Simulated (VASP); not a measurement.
Si3N4:

```
CELL_PARAMETERS angstrom
7.78530 0.00000 0.00000
-3.89265 6.74227 0.00000
0.00000 0.00000 5.64310
ATOMIC_POSITIONS crystal
Si 0.08060 0.50050 0.67750
Si 0.49950 0.58010 0.67750
Si 0.41990 0.91940 0.67750
Si 0.50050 0.08060 0.17750
Si 0.58010 0.49950 0.17750
Si 0.91940 0.41990 0.17750
Si 0.23860 0.15470 0.46420
Si 0.84530 0.08390 0.46420
Si 0.91610 0.76140 0.46420
Si 0.15470 0.23860 0.96420
Si 0.08390 0.84530 0.96420
Si 0.76140 0.91610 0.96420
N 0.00000 0.00000 0.50000
N 0.00000 0.00000 0.00000
N 0.33333 0.66667 0.63310
N 0.66667 0.33333 0.13310
N 0.65310 0.61100 0.45700
N 0.38900 0.04210 0.45700
N 0.95790 0.34690 0.45700
N 0.61100 0.65310 0.95700
N 0.04210 0.38900 0.95700
N 0.34690 0.95790 0.95700
N 0.31840 0.30880 0.72750
N 0.69120 0.00960 0.72750
N 0.99040 0.68160 0.72750
N 0.30880 0.31840 0.22750
N 0.00960 0.69120 0.22750
N 0.68160 0.99040 0.22750
```

| Item | Value |
| --- | --- |
| Program | VASP 6.6.1 |
| Task | relaxation of the atoms |
| Functional | PBE |
| Potentials or basis | VASP PAW PBE potentials, release 64 (Si, N) |
| Cutoff | 520 eV |
| k mesh | 4 × 4 × 5 |
| Occupations | fermi-dirac, width 0.02 eV |
| Spin | no spin polarisation |

At the start: pressure 3.1 GPa; volume 10.58 Å³/atom.

Q: How do energy, volume and symmetry change on relaxing?

A: Over 20 steps the energy falls by 128.0 meV/atom at a fixed cell; space group P31c (No. 159, to 0.1 Å) before and after.

The path:
```
step  energy change (eV)  largest force (eV/Å)  pressure (GPa)
   1              0.0000                5.5953            3.07
   2              3.2498                7.6703            8.87
   3             -2.8949                1.8129            1.60
   4             -2.9297                2.3171            2.54
   5             -3.4110                0.6643            1.54
   6             -3.4939                0.4834            1.55
   7             -3.4946                0.4658            1.55
   8             -3.5493                0.2430            1.74
   9             -3.5519                0.2699            1.79
  10             -3.5674                0.1756            1.92
  11             -3.5681                0.1439            1.90
  12             -3.5747                0.0920            1.91
  13             -3.5762                0.1106            1.92
  14             -3.5805                0.0778            1.95
  15             -3.5806                0.0908            1.95
  16             -3.5819                0.0937            1.99
  17             -3.5821                0.0630            1.98
  18             -3.5828                0.0201            2.02
  19             -3.5828                0.0206            2.02
  20             -3.5830                0.0157            2.04
```

Final structure:
```xyz
28
Lattice="7.7853 0.0000 0.0000 -3.8927 6.7423 0.0000 0.0000 0.0000 5.6431" Properties=species:S:1:pos:R:3 pbc="T T T"
Si   -1.3510    3.4508    3.8548
Si    1.5796    3.8469    3.8548
Si   -0.2287    6.1868    3.8548
Si    3.6640    0.5554    1.0333
Si    2.5417    3.2915    1.0333
Si    5.4723    2.8954    1.0333
Si    1.3213    1.1301    2.6830
Si    6.1460    0.5792    2.6830
Si    4.2107    5.0329    2.6830
Si    0.3181    1.7093    5.5045
Si   -2.5714    5.6122    5.5045
Si    2.2533    6.1631    5.5045
N     0.0000    0.0000    2.6868
N     0.0000    0.0000    5.5084
N     0.0000    4.4948    3.5344
N     3.8927    2.2474    0.7128
N     2.7297    4.1152    2.5726
N     2.8566    0.3064    2.5726
N     6.0916    2.3207    2.5726
N     2.1990    4.4216    5.3942
N    -1.1629    2.6271    5.3942
N    -1.0360    6.4358    5.3942
N     1.2147    2.1500    4.0742
N     1.4233    6.7192    4.0742
N    -2.6380    4.6153    4.0742
N     1.2546    2.1270    1.2526
N     5.1073    4.5923    1.2526
N     5.3160    0.0230    1.2526
```

The PBE relaxation behind this (28 atoms in its input) took 36 min on one NVIDIA H100 GPU, with one MPI rank of AMD EPYC 7R13 (Zen 3). Command: `mpirun -np 1 vasp_std > vasp.out`. The host and GPU were shared, so the time is rough.
